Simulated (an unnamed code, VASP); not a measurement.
## One calculation of TeW, two programs

```
CELL_PARAMETERS angstrom
-1.62657 2.81351 2.29958
1.62657 -2.81351 2.29958
1.62657 2.81351 -2.29958
ATOMIC_POSITIONS crystal
Te 0.50000 0.00000 0.50000
W 0.00000 0.00000 0.00000
```

Alike in both runs: functional PBE; k mesh 6 × 6 × 6; occupations gaussian, width 0.2 eV; no spin polarisation.

The unnamed code relaxed the structure, and its values are those at the end. VASP's run is a single point on that final structure, the one shown.

|  | VASP | unnamed code |
| --- | --- | --- |
| version | VASP 6.6.1 | unnamed code |
| potentials or method | VASP PAW PBE potentials, release 64 (Te, W_sv) | scalar-relativistic, plane waves, PAW |
| plane-wave cutoff (eV) | 500 | 420 |
| valence electrons in the cell | 20 | 30 |

```csv
,VASP,unnamed code,unnamed code less VASP
gap on the k mesh at the Fermi level (eV),none,none,-
pressure (GPa),0.1,0.1,+0.01
```

A gap of «none» marks a metal or a gap that the smearing closes. With one functional, cell and mesh, what is left measures potentials, basis and numerics. VASP's potentials hold 20 valence electrons a cell and the unnamed code's 30, so a difference there can come from the potentials and not from the codes.

The k mesh is coarse, so the values compare programs but aren't converged. Spin-orbit coupling is off throughout.

Time and hardware:

|  | unnamed code | VASP |
| --- | --- | --- |
| wall time | 18 s | not given |
| run on | 1 thread | 1 core |
| processor | Intel Xeon 6975P-C (Granite Rapids) | AMD EPYC 7R13 (Zen 3) |
| launch command | `dft run input.yaml --threads 1 --pin off --max-ram 2560MiB --backend cpu --events-out ev --progress --plain --runs-dir out` | `mpirun -np 1 vasp_std > vasp.out` |

Each time is that of a single run on a host shared with other jobs, which can slow it. The unnamed code's time covers its whole relaxation, of 13 steps. The unnamed code was a development build.
